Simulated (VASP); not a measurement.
# TiAl (P-6m2) in VASP: vibrations by perturbation theory with LDA

Aim: the vibrations by perturbation theory of TiAl with LDA.

Everything below comes from runs of VASP 6.6.1. Logs are shortened: lines on timing, memory, paths and dates and some standing lists are left out, and cuts for length are marked.

**1. The cell of the first run**

Symmetry: P-6m2, No. 187, hexagonal system. The conventional cell has a = 2.867 Å, b = 2.867 Å, c = 4.678 Å, α = 90.00°, β = 90.00°, γ = 120.00°. Within 3.8 Å of Ti (site symmetry -6m2) lie 6 Al at 2.87 Å and 6 Ti at 2.87 Å. Within 3.8 Å of Al (site symmetry -6m2) lie 6 Ti at 2.87 Å and 6 Al at 2.87 Å.

**2. Vibrations by perturbation theory, LDA**

File INCAR:

```
SYSTEM = TiAl
PREC = Accurate
ENCUT = 500
EDIFF = 1E-8
ISMEAR = -1
SIGMA = 0.1
LREAL = .False.
LASPH = .True.
NELM = 120
ALGO = Normal
ISIF = 2
LWAVE = .False.
LCHARG = .False.
GGA = CA
IBRION = 8
NSW = 1
GGA_COMPAT = .False.
```

File KPOINTS:

```
regular mesh
0
Gamma
  9 9 5
  0 0 0
```

File POSCAR:

```
TiAl
1.0
    2.8672600000      0.0000000000      0.0000000000
   -1.4336300000      2.4831200000      0.0000000000
    0.0000000000      0.0000000000      4.6780800000
Ti Al
1 1
Direct
    0.0000000000      0.0000000000      0.0000000000
    0.3333333333      0.6666666667      0.5000000000
```

Potentials or basis: VASP PAW LDA potentials, release 64 (Ti_sv, Al).

The run is started by

```bash
$ cat potpaw_LDA.64/Ti_sv/POTCAR potpaw_LDA.64/Al/POTCAR > POTCAR
$ mpirun -np 1 vasp_std > vasp.out
```

OUTCAR:

```text
SYSTEM = TiAl
   PREC = Accurate
   ENCUT = 500
   EDIFF = 1E-8
   ISMEAR = -1
   LREAL = .False.
   LASPH = .True.
   NELM = 120
   ISIF = 2
   GGA = CA
   IBRION = 8
   NSW = 1

 ion  position               nearest neighbor table
   1  0.000  0.000  0.000-   2 2.87   2 2.87   2 2.87   2 2.87   2 2.87   2 2.87
   2  0.333  0.667  0.500-   1 2.87   1 2.87   1 2.87   1 2.87   1 2.87   1 2.87

  LATTYP: Found a hexagonal cell.
 ALAT       =     2.8672600000
 C/A-ratio  =     1.6315506790

  Lattice vectors:

 A1 = (   2.8672600000,   0.0000000000,   0.0000000000)
 A2 = (  -1.4336300000,   2.4831200000,   0.0000000000)
 A3 = (   0.0000000000,   0.0000000000,   4.6780800000)

Analysis of symmetry for initial positions (statically):
=====================================================================
 Subroutine PRICEL returns:
 Original cell was already a primitive cell.

 Routine SETGRP: Setting up the symmetry group for a
 hexagonal supercell.

 Subroutine GETGRP returns: Found 12 space group operations
 (whereof 12 operations were pure point group operations)
 out of a pool of 24 trial point group operations.

The static configuration has the point symmetry D_3h.

Analysis of symmetry for dynamics (positions and initial velocities):
=====================================================================
 Subroutine PRICEL returns:
 Original cell was already a primitive cell.

 Routine SETGRP: Setting up the symmetry group for a
 hexagonal supercell.

 Subroutine GETGRP returns: Found 12 space group operations
 (whereof 12 operations were pure point group operations)
 out of a pool of 24 trial point group operations.

The dynamic configuration has the point symmetry D_3h.

 Subroutine INISYM returns: Found 12 space group operations
 (whereof 12 operations are pure point group operations),
 and found     1 'primitive' translations

----------------------------------------------------------------------------------------

                                     Primitive cell

  volume of cell :      33.3068

  direct lattice vectors                    reciprocal lattice vectors
     2.867260000  0.000000000  0.000000000     0.348765023  0.201359580  0.000000000
    -1.433630000  2.483120000  0.000000000     0.000000000  0.402719160  0.000000000
     0.000000000  0.000000000  4.678080000     0.000000000  0.000000000  0.213762911

  length of vectors
     2.867260000  2.867260001  4.678080000     0.402719160  0.402719160  0.213762911

  position of ions in fractional coordinates (direct lattice)
     0.000000000  0.000000000  0.000000000
     0.333333333  0.666666667  0.500000000

  ion indices of the primitive-cell ions
   primitive index   ion index
                 1           1
                 2           2

----------------------------------------------------------------------------------------

 KPOINTS: regular mesh

Automatic generation of k-mesh.
 Grid dimensions read from file:
 generate k-points for:    9    9    5

 Generating k-lattice:

  Cartesian coordinates                     Fractional coordinates (reciprocal lattice)
     0.038751669  0.022373287  0.000000000     0.111111111 -0.000000000  0.000000000
     0.000000000  0.044746573  0.000000000     0.000000000  0.111111111  0.000000000
     0.000000000  0.000000000  0.042752582     0.000000000  0.000000000  0.200000000

  Length of vectors
     0.044746573  0.044746573  0.042752582

  Shift w.r.t. Gamma in fractional coordinates (k-lattice)
     0.000000000  0.000000000  0.000000000
[... 76 lines left out ...]
   GGA     = CA    functional components
   LHFCALC =     F    Hartree Fock is set to
   AEXX    =    0.0000 exact exchange contribution
   IVDW    =     0    specifies the selected vdW correction
   LEPSILON=     F    determine dielectric tensor
   LRPA    =     F    only Hartree local field effects (RPA)
 non-spin polarized calculation
  energy-cutoff  :      500.00
  volume of cell :       33.31
 maximum number of plane-waves:       856
 NGX is ok and might be reduce to    24

--------------------------------------- Ionic step        1  -------------------------------------------

 number of electron      15.0000001 magnetization

 Free energy of the ion-electron system (eV)
  ---------------------------------------------------
  ext. energy  EPLUGINS =         0.00000000
  ---------------------------------------------------
  free energy    TOTEN  =       -13.25475413 eV

  energy without entropy =      -13.17807141  energy(sigma->0) =      -13.21641277

 E-fermi :   7.6927     XC(G=0): -11.1526

 val. band max:        7.6911236124   @ k =   0.2222   0.1111   0.0000
 cond. band min:       7.7194198979   @ k =   0.3333   0.0000   0.2000
 fundamental gap:      0.0282962855
 Fermi energy:         7.6927043034

 k-point     1 :       0.0000    0.0000    0.0000
  band No.  band energies     occupation
      1     -48.1609      2.00000
      2     -24.8769      2.00000
      3     -24.4343      2.00000
      4     -24.4343      2.00000
      5      -1.2534      2.00000
      6       5.3739      2.00000
      7       5.8740      2.00000
      8       8.9143      0.00001
      9       8.9143      0.00001
     10      10.3718      0.00000
     11      10.3718      0.00000
[... 309 lines left out ...]
 k-point    24 :       0.3333    0.3333    0.2000
  band No.  band energies     occupation
      1     -48.0479      2.00000
      2     -24.8493      2.00000
      3     -24.8461      2.00000
      4     -24.7679      2.00000
      5       5.8265      2.00000
      6       5.8949      2.00000
      7       5.9708      2.00000
      8       7.0797      1.99566
      9       7.6576      1.17365
     10       9.9461      0.00000
     11      10.7481      0.00000

 [... further k-points ...]
[... 5 lines left out ...]
  --------------------------------------------------------------------------------------
  -------------------------------------------------------------------------------------
  Total       -1.1703289     -1.1703289     -1.3809981      0.0000000      0.0000000     -0.0000000
  in kB      -56.2971065    -56.2971065    -66.4310696      0.0000000      0.0000000     -0.0000000
  external PRESSURE =     -59.6750942 kB  Pullay stress =       0.0000000 kB

 VOLUME and BASIS-vectors are now :
 -----------------------------------------------------------------------------
  energy-cutoff  :      500.00
  volume of cell :       33.31
      direct lattice vectors                 reciprocal lattice vectors
     2.867260000  0.000000000  0.000000000     0.348765023  0.201359580  0.000000000
    -1.433630000  2.483120000  0.000000000     0.000000000  0.402719160  0.000000000
     0.000000000  0.000000000  4.678080000     0.000000000  0.000000000  0.213762911

 POSITION                                       TOTAL-FORCE (eV/Angst)
 -----------------------------------------------------------------------------------
      0.00000      0.00000      0.00000        -0.000000      0.000000      0.000000
     -0.00000      1.65541      2.33904         0.000000     -0.000000      0.000000
 -----------------------------------------------------------------------------------
    total drift:                                0.000000     -0.000000      0.000000

  FREE ENERGIE OF THE ION-ELECTRON SYSTEM (eV)
  ---------------------------------------------------
  free  energy   TOTEN  =       -13.2547541255 eV

  energy  without entropy=      -13.1780714137  energy(sigma->0) =      -13.21641277

[... ionic steps 2 to 3 ...]

--------------------------------------- Ionic step        4  -------------------------------------------

------------------------ aborting loop because EDIFF is reached ----------------------------------------
[... 11 lines left out ...]
[... ionic steps 8 to 8 ...]

--------------------------------------- Ionic step        9  -------------------------------------------

 Free energy of the ion-electron system (eV)
  ---------------------------------------------------
  ---------------------------------------------------
  free energy    TOTEN  =        -0.01268512 eV

  energy without entropy =       -0.01268510

------------------------ aborting loop because EDIFF is reached ----------------------------------------

 INTERNAL STRAIN TENSOR  FOR ION    2  DIRECTION 3   (eV/Angst):
 -----------------------------------------------------------------------------
    -0.00261  0.00000  0.00000
     0.00000 -0.00261  0.00000
     0.00000  0.00000  0.01121

 INTERNAL STRAIN TENSOR FOR ION    2 for displacements in x,y,z  (eV/Angst):
          X           Y           Z          XY          YZ          ZX
  --------------------------------------------------------------------------------
  x     0.00000    -0.00000     0.00000     2.76308     0.00000     0.00000
  y     2.76308    -2.76308     0.00000     0.00000     0.00000     0.00000
  z     0.00000     0.00000     0.00000     0.00000     0.00000     0.00000

 SECOND DERIVATIVES (NOT SYMMETRIZED)
 ------------------------------------
               1X          1Y          1Z          2X          2Y          2Z
  1X    -1.871648   -0.000000    0.000000    1.871648    0.000000    0.000000
  1Y     0.000000   -1.871648    0.000000    0.000000    1.871648    0.000000
  1Z     0.000000   -0.000000   -6.202161    0.000000    0.000000    6.202161
  2X     1.861885   -0.000000    0.000000   -1.861885   -0.000000    0.000000
  2Y    -0.000000    1.861885    0.000000    0.000000   -1.861885    0.000000
  2Z     0.000000   -0.000000    6.169623    0.000000    0.000000   -6.169623

 Eigenvectors and eigenvalues of the dynamical matrix
 ----------------------------------------------------

   1 f  =    9.356522 THz    58.788764 2PiTHz  312.099994 cm-1    38.695450 meV
             X         Y         Z           dx          dy          dz
      0.000000  0.000000  0.000000    -0.000000    0.000000    0.601356
     -0.000000  1.655413  2.339040     0.000000   -0.000000   -0.798982
[... 21 lines left out ...]
   6 f/i=    0.011823 THz     0.074289 2PiTHz    0.394387 cm-1     0.048898 meV
             X         Y         Z           dx          dy          dz
      0.000000  0.000000  0.000000    -0.000000   -0.000000   -0.798982
     -0.000000  1.655413  2.339040    -0.000000   -0.000000   -0.601356

--------------------------------------------------------------------------------------------------------

 ELASTIC MODULI CONTR FROM IONIC RELAXATION (kBar)
 Direction    XX          YY          ZZ          XY          YZ          ZX
 --------------------------------------------------------------------------------
 XX        -182.6154    182.6154      0.0000      0.0000      0.0000      0.0000
 YY         182.6154   -182.6154      0.0000     -0.0000      0.0000      0.0000
 ZZ           0.0000      0.0000      0.0000      0.0000      0.0000      0.0000
 XY           0.0000     -0.0000      0.0000   -182.6154      0.0000      0.0000
 YZ           0.0000      0.0000      0.0000      0.0000      0.0000      0.0000
 ZX           0.0000      0.0000      0.0000      0.0000      0.0000      0.0000
 --------------------------------------------------------------------------------
```

Run time: 6.4 min. Hardware: 1 thread of Intel Xeon (Emerald Rapids), shared host; peak memory 0.26 GiB.

Results:

- Highest phonon frequency at Γ: 312 cm⁻¹

Phonon frequencies in cm⁻¹ (negative: imaginary):
| q point | frequencies |
| --- | --- |
| (0.000, 0.000, 0.000) | 0 0 0 171 171 312 |

Caveat: the cell stands under pressure or tension, which shifts response properties.
